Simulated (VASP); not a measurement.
# InGa2N3 (I4/mmm) in VASP: notebook

The runs below take InGa2N3 through single point, relaxation of cell and atoms, with PBE.

Program: VASP 6.6.1. These are calculated values, not measurements. Logs are shortened: lines on timing, memory, paths and dates and some standing lists are left out, and cuts for length are marked.

## Step 1: The cell of the first run

The structure is tetragonal, space group I4/mmm (No. 139). The conventional cell has a = 6.114 Å, b = 6.114 Å, c = 6.859 Å, α = 90.00°, β = 90.00°, γ = 90.00°. Within 4.0 Å of In (site symmetry 4/mmm) lie 6 N at 3.06 to 3.43 Å and 8 Ga at 3.51 Å. Ga (site symmetry -4m2) has 2 N at 1.71 Å within 2.3 Å. Within 4.0 Å of N (site symmetry 4/mmm) lie 4 N at 3.06 Å and 2 In at 3.43 Å and 8 Ga at 3.51 Å. Within 2.3 Å of N (site symmetry mmm) lie 2 Ga at 1.71 Å.

The cell was generated, and may not be a known phase.

## Step 2: Single point, PBE, collinear spin

Input file INCAR:

```
SYSTEM = InGa2N3
PREC = Accurate
ENCUT = 520
EDIFF = 1E-7
ISMEAR = 0
SIGMA = 0.1
LREAL = .FALSE.
LASPH = .TRUE.
NELM = 150
ALGO = Normal
ISIF = 2
LWAVE = .FALSE.
LCHARG = .TRUE.
ISPIN = 2
MAGMOM = 0 0 0 2.29 0 0
LORBIT = 11
GGA = PE
LVHAR = .TRUE.
NBANDS = 40
KPAR = 4
```

Input file KPOINTS:

```
regular mesh
0
G
  10 10 10
  0 0 0
```

Input file POSCAR:

```
InGa2N3
1.0
   -3.0572359761      3.0572359761      3.4297336843
    3.0572359761     -3.0572359761      3.4297336843
    3.0572359761      3.0572359761     -3.4297336843
In Ga N
1 2 3
Direct
    0.5000000000      0.5000000000      0.0000000000
    0.7500000000      0.2500000000      0.5000000000
    0.2500000000      0.7500000000      0.5000000000
    0.0000000000      0.0000000000      0.0000000000
    0.5000000000      0.0000000000      0.5000000000
    0.0000000000      0.5000000000      0.5000000000
```

Potentials or basis: VASP PAW PBE potentials, release 64 (In_d, Ga_d, N).

Started as:

```
> cat potpaw_PBE.64/In_d/POTCAR potpaw_PBE.64/Ga_d/POTCAR potpaw_PBE.64/N/POTCAR > POTCAR
> mpirun -np 4 vasp_std > vasp.out
```

OUTCAR:

```text
SYSTEM = InGa2N3
   PREC = Accurate
   ENCUT = 520
   EDIFF = 1E-7
   ISMEAR = 0
   LREAL = .FALSE.
   LASPH = .TRUE.
   NELM = 150
   ISIF = 2
   ISPIN = 2
   LORBIT = 11
   GGA = PE

 ion  position               nearest neighbor table
   1  0.500  0.500  0.000-
   2  0.750  0.250  0.500-   5 1.71   6 1.71
   3  0.250  0.750  0.500-   5 1.71   6 1.71
   4  0.000  0.000  0.000-
   5  0.500  0.000  0.500-   2 1.71   3 1.71
   6  0.000  0.500  0.500-   2 1.71   3 1.71

  LATTYP: Found a body centered tetragonal cell.
 ALAT       =     6.1144719522
 C/A-ratio  =     1.1218413335

  Lattice vectors:

 A1 = (  -3.0572359761,   3.0572359761,   3.4297336843)
 A2 = (   3.0572359761,  -3.0572359761,   3.4297336843)
 A3 = (   3.0572359761,   3.0572359761,  -3.4297336843)

Analysis of symmetry for initial positions (statically):
=====================================================================
 Subroutine PRICEL returns:
 Original cell was already a primitive cell.

 Routine SETGRP: Setting up the symmetry group for a
 body centered tetragonal supercell.

 Subroutine GETGRP returns: Found 16 space group operations
 (whereof 16 operations were pure point group operations)
 out of a pool of 16 trial point group operations.

The static configuration has the point symmetry D_4h.

Analysis of symmetry for dynamics (positions and initial velocities):
=====================================================================
 Subroutine PRICEL returns:
 Original cell was already a primitive cell.

 Routine SETGRP: Setting up the symmetry group for a
 body centered tetragonal supercell.

 Subroutine GETGRP returns: Found 16 space group operations
 (whereof 16 operations were pure point group operations)
 out of a pool of 16 trial point group operations.

The dynamic configuration has the point symmetry D_4h.

Analysis of structural, dynamic, and magnetic symmetry:
=====================================================================
 Subroutine PRICEL returns:
 Original cell was already a primitive cell.

 Routine SETGRP: Setting up the symmetry group for a
 body centered tetragonal supercell.

 Subroutine GETGRP returns: Found 16 space group operations
 (whereof 16 operations were pure point group operations)
 out of a pool of 16 trial point group operations.

The overall configuration has the point symmetry D_4h.

 Subroutine INISYM returns: Found 16 space group operations
 (whereof 16 operations are pure point group operations),
 and found     1 'primitive' translations

----------------------------------------------------------------------------------------

                                     Primitive cell

  volume of cell :     128.2267

  direct lattice vectors                    reciprocal lattice vectors
    -3.057235976  3.057235976  3.429733684     0.000000000  0.163546420  0.145783914
     3.057235976 -3.057235976  3.429733684     0.163546420  0.000000000  0.145783914
     3.057235976  3.057235976 -3.429733684     0.163546420  0.163546420  0.000000000

  length of vectors
     5.518736882  5.518736882  5.518736882     0.219089893  0.219089893  0.231289566

  position of ions in fractional coordinates (direct lattice)
     0.500000000  0.500000000  0.000000000
     0.750000000  0.250000000  0.500000000
     0.250000000  0.750000000  0.500000000
     0.000000000  0.000000000  0.000000000
     0.500000000  0.000000000  0.500000000
     0.000000000  0.500000000  0.500000000

  ion indices of the primitive-cell ions
   primitive index   ion index
                 1           1
                 2           2
                 3           3
                 4           4
                 5           5
                 6           6

----------------------------------------------------------------------------------------

 KPOINTS: regular mesh

Automatic generation of k-mesh.
 Grid dimensions read from file:
 generate k-points for:   10   10   10

 Generating k-lattice:

  Cartesian coordinates                     Fractional coordinates (reciprocal lattice)
[... 40 lines left out ...]
  0.400000  0.300000  0.000000     16.000000
 [... further k-points ...]
   k-points           NKPTS =    102   k-points in BZ     NKDIM =    102   number of bands    NBANDS=     40
   number of dos      NEDOS =    301   number of ions     NIONS =      6
   total plane-waves  NPLWV =  74088
   dimension x,y,z NGX =    42 NGY =   42 NGZ =   42
   dimension x,y,z NGXF=    84 NGYF=   84 NGZF=   84
   ions per type =               1   2   3
   NGX,Y,Z   is equivalent  to a cutoff of  12.65, 12.65, 12.65 a.u.
   NGXF,Y,Z  is equivalent  to a cutoff of  25.30, 25.30, 25.30 a.u.
 SYSTEM =  InGa2N3
   PREC   = accura    normal or accurate (medium, high low for compatibility)
   ISTART =      0    job   : 0-new  1-cont  2-samecut
   ICHARG =      2    charge: 1-file 2-atom 10-const
   ISPIN  =      2    spin polarized calculation?
   LNONCOLLINEAR =      F non collinear calculations
   LSORBIT =      F    spin-orbit coupling
   LASPH  =      T    aspherical Exc in radial PAW
   ENCUT  =  520.0 eV  38.22 Ry    6.18 a.u.  10.26 10.26 10.26*2*pi/ulx,y,z
   NELM   =    150;   NELMIN=  2; NELMDL= -5     # of ELM steps
   EDIFF  = 0.1E-06   stopping-criterion for ELM
   LREAL  =      F    real-space projection
   EDIFFG = 0.1E-05   stopping-criterion for IOM
   NSW    =      0    number of steps for IOM
   IBRION =     -1    ionic relax: 0-MD 1-quasi-New 2-CG
   NFREE  =      0    steps in history (QN), initial steepest desc. (CG)
   ISIF   =      2    stress and relaxation
   ISYM   =      2    0-nonsym 1-usesym 2-fastsym
   POTIM  = 0.5000    time-step for ionic-motion
   TEBEG  =    0.0;   TEEND  =   0.0 temperature during run
   PSTRESS=    0.0 pullay stress
   NELECT =      54.0000    total number of electrons
   NUPDOWN=      -1.0000    fix difference up-down
   EMIN   =  10.00;   EMAX   =-10.00  energy-range for DOS
   EFERMI =   0.00;   METHOD = LEGACY
   ISMEAR =     0;   SIGMA  =   0.10  broadening in eV -4-tet -1-fermi 0-gaus
   EFERMI_NEDOS =   21; number of points for ismear=-14 and -15
   IALGO  =     38    algorithm
   IMIX   =      4    mixing-type and parameters
     AMIX     =   0.40;   BMIX     =  1.00
     AMIX_MAG =   1.60;   BMIX_MAG =  1.00
  volume/ion in A,a.u.               =      21.37       144.22
  Fermi-wavevector in a.u.,A,eV,Ry     =   1.227100  2.318883 20.487307  1.505775
  Thomas-Fermi vector in A             =   2.362076
   LORBIT       =     11    0 simple, 1 ext, 2 COOP (PROOUT), +10 PAW based schemes
   GGA     = PE    functional components
   LHFCALC =     F    Hartree Fock is set to
   AEXX    =    0.0000 exact exchange contribution
   IVDW    =     0    specifies the selected vdW correction
   LEPSILON=     F    determine dielectric tensor
   LRPA    =     F    only Hartree local field effects (RPA)
 spin polarized calculation
 Gauss-broadening in eV      SIGMA  =   0.10
  energy-cutoff  :      520.00
  volume of cell :      128.23
 maximum number of plane-waves:      3469
 NGX is ok and might be reduce to    42

 number of electron      53.9999998 magnetization       2.0129955

 Free energy of the ion-electron system (eV)
  ---------------------------------------------------
  ext. energy  EPLUGINS =         0.00000000
  ---------------------------------------------------
  free energy    TOTEN  =       -24.93345390 eV

  energy without entropy =      -24.92703141  energy(sigma->0) =      -24.93024266

 E-fermi :   2.6696     XC(G=0):  -8.8000

 val. band max:        2.6561929359   @ k =   0.4000   0.2000  -0.0000
 cond. band min:       2.6775004837   @ k =   0.5000   0.1000   0.0000
 fundamental gap:      0.0213075479
 Fermi energy:         2.6696115076

 spin component 1

 k-point     1 :       0.0000    0.0000    0.0000
  band No.  band energies     occupation
      1     -15.1998      1.00000
      2     -13.6895      1.00000
      3     -13.1196      1.00000
      4     -13.1140      1.00000
      5     -13.1128      1.00000
      6     -13.1044      1.00000
[... 997 lines left out ...]
     38      11.4874      0.00000
     39      11.6560      0.00000

 [... further k-points ...]

 spin component 2

 k-point     1 :       0.0000    0.0000    0.0000
  band No.  band energies     occupation
      1     -15.1688      1.00000
      2     -13.6978      1.00000
      3     -13.1379      1.00000
      4     -13.1325      1.00000
      5     -13.1314      1.00000
      6     -13.1222      1.00000
[... 997 lines left out ...]
     38      11.5803      0.00000
     39      11.9318      0.00000

 [... further k-points ...]

 [bands above 39 left out]

------------------------ aborting loop because EDIFF is reached ----------------------------------------

  FORCE on cell =-STRESS in cart. coord.  units (eV):
  Direction    XX          YY          ZZ          XY          YZ          ZX
  --------------------------------------------------------------------------------------
  -------------------------------------------------------------------------------------
  Total       -0.0169327     -0.0169327     -0.7111237      0.0000000      0.0000000      0.0000000
  in kB       -0.2115720     -0.2115720     -8.8854094      0.0000000      0.0000000      0.0000000
  external PRESSURE =      -3.1028511 kB  Pullay stress =       0.0000000 kB

 VOLUME and BASIS-vectors are now :
 -----------------------------------------------------------------------------
  energy-cutoff  :      520.00
  volume of cell :      128.23
      direct lattice vectors                 reciprocal lattice vectors
    -3.057235976  3.057235976  3.429733684     0.000000000  0.163546420  0.145783914
     3.057235976 -3.057235976  3.429733684     0.163546420  0.000000000  0.145783914
     3.057235976  3.057235976 -3.429733684     0.163546420  0.163546420  0.000000000

 POSITION                                       TOTAL-FORCE (eV/Angst)
 -----------------------------------------------------------------------------------
      0.00000      0.00000      3.42973         0.000000      0.000000      0.000000
     -0.00000      3.05724      1.71487        -0.000000     -0.000000     -0.000000
      3.05724     -0.00000      1.71487        -0.000000     -0.000000     -0.000000
      0.00000      0.00000      0.00000         0.000000      0.000000      0.000000
      0.00000      3.05724      0.00000         0.000000      0.000000      0.000000
      3.05724      0.00000      0.00000         0.000000      0.000000      0.000000
 -----------------------------------------------------------------------------------
    total drift:                               -0.000000      0.000000      0.000000

  FREE ENERGIE OF THE ION-ELECTRON SYSTEM (eV)
  ---------------------------------------------------
  free  energy   TOTEN  =       -24.9334539031 eV

  energy  without entropy=      -24.9270314116  energy(sigma->0) =      -24.93024266

 total charge

# of ion       s       p       d       tot
------------------------------------------
    1        1.125   0.234   9.846  11.205
    2        0.870   0.896  10.132  11.898
    3        0.870   0.896  10.132  11.898
    4        1.353   1.960   0.000   3.313
    5        1.242   2.476   0.000   3.719
    6        1.242   2.476   0.000   3.719
--------------------------------------------------
tot          6.703   8.939  30.110  45.751

 magnetization (x)

# of ion       s       p       d       tot
------------------------------------------
    1        0.020  -0.050   0.001  -0.029
    2       -0.017  -0.020  -0.006  -0.042
    3       -0.017  -0.020  -0.006  -0.042
    4        0.032   1.448   0.000   1.481
    5       -0.005   0.055   0.000   0.049
    6       -0.005   0.055   0.000   0.049
--------------------------------------------------
tot          0.008   1.469  -0.011   1.466
```

Wall time 3.9 min (4 MPI ranks of Intel Xeon 6975P-C (Granite Rapids), shared host); peak memory 0.85 GiB.

Results:

```yaml
Free_energy: -24.9335 eV
Pressure: -0.3 GPa
Band_gap_on_the_k_mesh: zero (filled and empty bands overlap)
Net_moment: 2.01 μB per cell
Site_moments: In -0.03; Ga -0.04; N +1.48, +0.05 (each value once) μB
Valence_electrons_inside_the_program's_atomic_spheres: In 11.21; Ga 11.90; N 3.31, 3.72 (each value once)
```

Levels at points of the mesh, in eV from the Fermi level:
Spin up:
| k point | band 25 | band 26 | band 27 | band 28 | band 29 | band 30 | band 31 | band 32 |
| --- | --- | --- | --- | --- | --- | --- | --- | --- |
| (0.00, 0.00, 0.00) | -3.02 | -2.19 | -1.07 | -1.07 | 0.74 | 1.09 | 1.09 | 3.03 |
| (0.50, 0.00, 0.00) | -2.32 | -1.95 | -1.17 | -1.12 | 0.79 | 2.17 | 2.76 | 2.96 |
| (0.50, 0.50, 0.00) | -2.48 | -2.30 | -1.65 | -0.61 | -0.13 | 0.78 | 2.51 | 3.50 |
| (0.50, 0.50, 0.50) | -2.39 | -2.16 | -1.03 | -1.03 | 0.90 | 2.21 | 3.08 | 3.08 |
Spin down:
| k point | band 24 | band 25 | band 26 | band 27 | band 28 | band 29 |
| --- | --- | --- | --- | --- | --- | --- |
| (0.00, 0.00, 0.00) | -2.34 | -2.34 | -0.61 | 0.66 | 0.88 | 0.88 |
| (0.50, 0.00, 0.00) | -2.58 | -1.56 | 0.35 | 0.68 | 0.88 | 1.61 |
| (0.50, 0.50, 0.00) | -1.71 | -1.53 | -0.99 | -0.61 | 1.01 | 1.65 |
| (0.50, 0.50, 0.50) | -1.79 | -1.79 | -0.74 | 0.81 | 1.58 | 1.58 |

Caveat: spin-orbit coupling is left out, which moves the levels of the heavy elements.

[end of part 1 of 2]

The gap in the log of VASP goes by the Fermi energy; the results here count the filled bands.